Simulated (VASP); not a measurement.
# RhC (Fm-3m) in VASP: further runs, part 2 of 2

VASP 6.6.1. Earlier steps stand in the parts before.

## (3) Single point, PBE, collinear spin, ferromagnetic start

This run uses another cell than the first one, of 10.19 Å³/atom.

INCAR reads:

```
SYSTEM = RhC
ALGO     = Normal         ! electronic algorithm
EDIFF    = 1E-6           ! SCF threshold, eV
ENCUT    = 600            ! plane-wave cutoff, eV
GGA      = PE             ! functional
GGA_COMPAT= .FALSE.      
ISIF     = 2              ! what is computed and relaxed
ISMEAR   = 0              ! smearing method
ISPIN    = 2              ! spin polarisation
LASPH    = .TRUE.         ! aspherical terms in the spheres
LCHARG   = .TRUE.         ! write CHGCAR
LELF     = .TRUE.         ! ELF
LMAXMIX  = 4              ! l up to which the mixer works
LORBIT   = 11             ! projections on sites
LREAL    = .FALSE.        ! projectors in reciprocal space
LVHAR    = .TRUE.       
LWAVE    = .FALSE.        ! write WAVECAR
MAGMOM   = 1 0            ! initial moments
NBANDS   = 20             ! bands
NELM     = 200            ! most SCF steps
PREC     = Accurate       ! precision mode
SIGMA    = 0.1            ! smearing width, eV
```

KPOINTS reads:

```
k-points
0
G
  6 6 6
  0 0 0
```

POSCAR reads:

```
RhC
1.0
    0.0000000000      2.1678184907      2.1678184907
    2.1678184907      0.0000000000      2.1678184907
    2.1678184907      2.1678184907      0.0000000000
Rh C
1 1
Direct
    0.0000000000      0.0000000000      0.0000000000
    0.5000000000      0.5000000000      0.5000000000
```

Potentials or basis: VASP PAW PBE potentials, release 64 (Rh_pv, C).

Launch:

```console
$ cat potpaw_PBE.64/Rh_pv/POTCAR potpaw_PBE.64/C/POTCAR > POTCAR
$ mpirun -np 1 vasp_std > vasp.out
```

OUTCAR:

```text
SYSTEM = RhC
   EDIFF = 1E-6
   ENCUT = 600
   GGA = PE
   ISIF = 2
   ISMEAR = 0
   ISPIN = 2
   LASPH = .TRUE.
   LORBIT = 11
   LREAL = .FALSE.
   NELM = 200
   PREC = Accurate

 ion  position               nearest neighbor table
   1  0.000  0.000  0.000-   2 2.17   2 2.17   2 2.17   2 2.17   2 2.17   2 2.17
   2  0.500  0.500  0.500-   1 2.17   1 2.17   1 2.17   1 2.17   1 2.17   1 2.17

  LATTYP: Found a face centered cubic cell.
 ALAT       =     4.3356369814

  Lattice vectors:

 A1 = (   0.0000000000,   2.1678184907,   2.1678184907)
 A2 = (   2.1678184907,   0.0000000000,   2.1678184907)
 A3 = (   2.1678184907,   2.1678184907,   0.0000000000)

Analysis of symmetry for initial positions (statically):
=====================================================================
 Subroutine PRICEL returns:
 Original cell was already a primitive cell.

 Routine SETGRP: Setting up the symmetry group for a
 face centered cubic supercell.

 Subroutine GETGRP returns: Found 48 space group operations
 (whereof 48 operations were pure point group operations)
 out of a pool of 48 trial point group operations.

The static configuration has the point symmetry O_h .

Analysis of symmetry for dynamics (positions and initial velocities):
=====================================================================
 Subroutine PRICEL returns:
 Original cell was already a primitive cell.

 Routine SETGRP: Setting up the symmetry group for a
 face centered cubic supercell.

 Subroutine GETGRP returns: Found 48 space group operations
 (whereof 48 operations were pure point group operations)
 out of a pool of 48 trial point group operations.

The dynamic configuration has the point symmetry O_h .

Analysis of structural, dynamic, and magnetic symmetry:
=====================================================================
 Subroutine PRICEL returns:
 Original cell was already a primitive cell.

 Routine SETGRP: Setting up the symmetry group for a
 face centered cubic supercell.

 Subroutine GETGRP returns: Found 48 space group operations
 (whereof 48 operations were pure point group operations)
 out of a pool of 48 trial point group operations.

The overall configuration has the point symmetry O_h .

 Subroutine INISYM returns: Found 48 space group operations
 (whereof 48 operations are pure point group operations),
 and found     1 'primitive' translations

----------------------------------------------------------------------------------------

                                     Primitive cell

  volume of cell :      20.3751

  direct lattice vectors                    reciprocal lattice vectors
     0.000000000  2.167818491  2.167818491    -0.230646616  0.230646616  0.230646616
     2.167818491  0.000000000  2.167818491     0.230646616 -0.230646616  0.230646616
     2.167818491  2.167818491  0.000000000     0.230646616  0.230646616 -0.230646616

  length of vectors
[... 61 lines left out ...]
   NGX,Y,Z   is equivalent  to a cutoff of  13.01, 13.01, 13.01 a.u.
   NGXF,Y,Z  is equivalent  to a cutoff of  26.03, 26.03, 26.03 a.u.
 SYSTEM =  RhC
   PREC   = accura    normal or accurate (medium, high low for compatibility)
   ISTART =      0    job   : 0-new  1-cont  2-samecut
   ICHARG =      2    charge: 1-file 2-atom 10-const
   ISPIN  =      2    spin polarized calculation?
   LNONCOLLINEAR =      F non collinear calculations
   LSORBIT =      F    spin-orbit coupling
   LASPH  =      T    aspherical Exc in radial PAW
   ENCUT  =  600.0 eV  44.10 Ry    6.64 a.u.   6.12  6.12  6.12*2*pi/ulx,y,z
   NELM   =    200;   NELMIN=  2; NELMDL= -5     # of ELM steps
   EDIFF  = 0.1E-05   stopping-criterion for ELM
   LREAL  =      F    real-space projection
   EDIFFG = 0.1E-04   stopping-criterion for IOM
   NSW    =      0    number of steps for IOM
   IBRION =     -1    ionic relax: 0-MD 1-quasi-New 2-CG
   NFREE  =      0    steps in history (QN), initial steepest desc. (CG)
   ISIF   =      2    stress and relaxation
   ISYM   =      2    0-nonsym 1-usesym 2-fastsym
   POTIM  = 0.5000    time-step for ionic-motion
   TEBEG  =    0.0;   TEEND  =   0.0 temperature during run
   PSTRESS=    0.0 pullay stress
   NELECT =      19.0000    total number of electrons
   NUPDOWN=      -1.0000    fix difference up-down
   EMIN   =  10.00;   EMAX   =-10.00  energy-range for DOS
   EFERMI =   0.00;   METHOD = LEGACY
   ISMEAR =     0;   SIGMA  =   0.10  broadening in eV -4-tet -1-fermi 0-gaus
   EFERMI_NEDOS =   21; number of points for ismear=-14 and -15
   IALGO  =     38    algorithm
   IMIX   =      4    mixing-type and parameters
     AMIX     =   0.40;   BMIX     =  1.00
     AMIX_MAG =   1.60;   BMIX_MAG =  1.00
  volume/ion in A,a.u.               =      10.19        68.75
  Fermi-wavevector in a.u.,A,eV,Ry     =   1.599410  3.022446 34.805228  2.558112
  Thomas-Fermi vector in A             =   2.696707
   LORBIT       =     11    0 simple, 1 ext, 2 COOP (PROOUT), +10 PAW based schemes
   GGA     = PE    functional components
   LHFCALC =     F    Hartree Fock is set to
   AEXX    =    0.0000 exact exchange contribution
   IVDW    =     0    specifies the selected vdW correction
   LEPSILON=     F    determine dielectric tensor
   LRPA    =     F    only Hartree local field effects (RPA)
 spin polarized calculation
 Gauss-broadening in eV      SIGMA  =   0.10
  energy-cutoff  :      600.00
  volume of cell :       20.38
 maximum number of plane-waves:       700
   NGX = 13   NGY = 13   NGZ = 13

 number of electron      19.0000005 magnetization      -0.0512637

 number of electron      19.0000005 magnetization       0.0020108

 Free energy of the ion-electron system (eV)
  ---------------------------------------------------
  ext. energy  EPLUGINS =         0.00000000
  ---------------------------------------------------
  free energy    TOTEN  =       -14.41373420 eV

  energy without entropy =      -14.40511123  energy(sigma->0) =      -14.40942271

 E-fermi :  11.2220     XC(G=0): -13.5982

 val. band max:       11.1571012417   @ k =   0.5000   0.1667   0.0000
 cond. band min:      11.3237553630   @ k =  -0.3333   0.1667   0.0000
 fundamental gap:      0.1666541214
 Fermi energy:        11.2219915915

 spin component 1

 k-point     1 :       0.0000    0.0000    0.0000
  band No.  band energies     occupation
      1     -35.9656      1.00000
      2     -35.9656      1.00000
      3     -35.9656      1.00000
      4      -3.2022      1.00000
      5       7.5688      1.00000
      6       7.5688      1.00000
[... 344 lines left out ...]
      6       5.6680      1.00000
[... 12 lines left out ...]
     19      33.0158      0.00000
     20      37.8928      0.00000
 Fermi energy:        11.2219915915

 spin component 2

 k-point     1 :       0.0000    0.0000    0.0000
  band No.  band energies     occupation
      1     -35.9642      1.00000
      2     -35.9642      1.00000
      3     -35.9642      1.00000
      4      -3.2016      1.00000
      5       7.5702      1.00000
      6       7.5702      1.00000
[... 357 lines left out ...]
     19      33.0165      0.00000
     20      37.8932      0.00000

------------------------ aborting loop because EDIFF is reached ----------------------------------------

  FORCE on cell =-STRESS in cart. coord.  units (eV):
  Direction    XX          YY          ZZ          XY          YZ          ZX
  --------------------------------------------------------------------------------------
  -------------------------------------------------------------------------------------
  Total       -0.0296801     -0.0296801     -0.0296801     -0.0000000      0.0000000      0.0000000
  in kB       -2.3338726     -2.3338726     -2.3338726     -0.0000000      0.0000000      0.0000000
  external PRESSURE =      -2.3338726 kB  Pullay stress =       0.0000000 kB

 VOLUME and BASIS-vectors are now :
 -----------------------------------------------------------------------------
  energy-cutoff  :      600.00
  volume of cell :       20.38
      direct lattice vectors                 reciprocal lattice vectors
     0.000000000  2.167818491  2.167818491    -0.230646616  0.230646616  0.230646616
     2.167818491  0.000000000  2.167818491     0.230646616 -0.230646616  0.230646616
     2.167818491  2.167818491  0.000000000     0.230646616  0.230646616 -0.230646616

 POSITION                                       TOTAL-FORCE (eV/Angst)
 -----------------------------------------------------------------------------------
      0.00000      0.00000      0.00000         0.000000      0.000000      0.000000
      2.16782      2.16782      2.16782        -0.000000     -0.000000     -0.000000
 -----------------------------------------------------------------------------------
    total drift:                                0.000000     -0.000000     -0.000000

  FREE ENERGIE OF THE ION-ELECTRON SYSTEM (eV)
  ---------------------------------------------------
  free  energy   TOTEN  =       -14.4137341975 eV

  energy  without entropy=      -14.4051112293  energy(sigma->0) =      -14.40942271

 total charge

# of ion       s       p       d       tot
------------------------------------------
    1        0.345   6.321   7.191  13.857
    2        0.872   1.392   0.000   2.265
--------------------------------------------------
tot          1.217   7.713   7.191  16.122

 magnetization (x)

# of ion       s       p       d       tot
------------------------------------------
    1        0.000   0.000   0.001   0.001
    2        0.000   0.000   0.000   0.000
--------------------------------------------------
tot          0.000   0.000   0.001   0.001
```

Run time: 10 s. Hardware: 1 thread of Intel Xeon 8481C, shared host; peak memory 0.16 GiB.

What came out:

```yaml
Free_energy: -14.4137 eV
Pressure: -0.2 GPa
Net_moment: 0.00 μB per cell
Valence_electrons_inside_the_program's_atomic_spheres: Rh 13.86; C 2.27
```

Levels at points of the mesh, in eV from the Fermi level:
Spin up:
```csv
k point,band 7,band 8,band 9,band 10,band 11,band 12
"(0.00, 0.00, 0.00)",-3.65,-2.93,-2.93,-0.12,-0.12,-0.12
"(0.50, 0.00, 0.00)",-6.29,-1.67,-1.67,0.16,5.62,5.62
"(0.50, 0.50, 0.00)",-2.00,-1.87,-1.87,-1.09,-1.09,1.98
```
Spin down:
```csv
k point,band 7,band 8,band 9,band 10,band 11,band 12
"(0.00, 0.00, 0.00)",-3.65,-2.93,-2.93,-0.12,-0.12,-0.12
"(0.50, 0.00, 0.00)",-6.29,-1.67,-1.67,0.16,5.62,5.62
"(0.50, 0.50, 0.00)",-2.00,-1.86,-1.86,-1.09,-1.09,1.98
```

Caveat: the k points lie up to 0.42 Å⁻¹ apart.
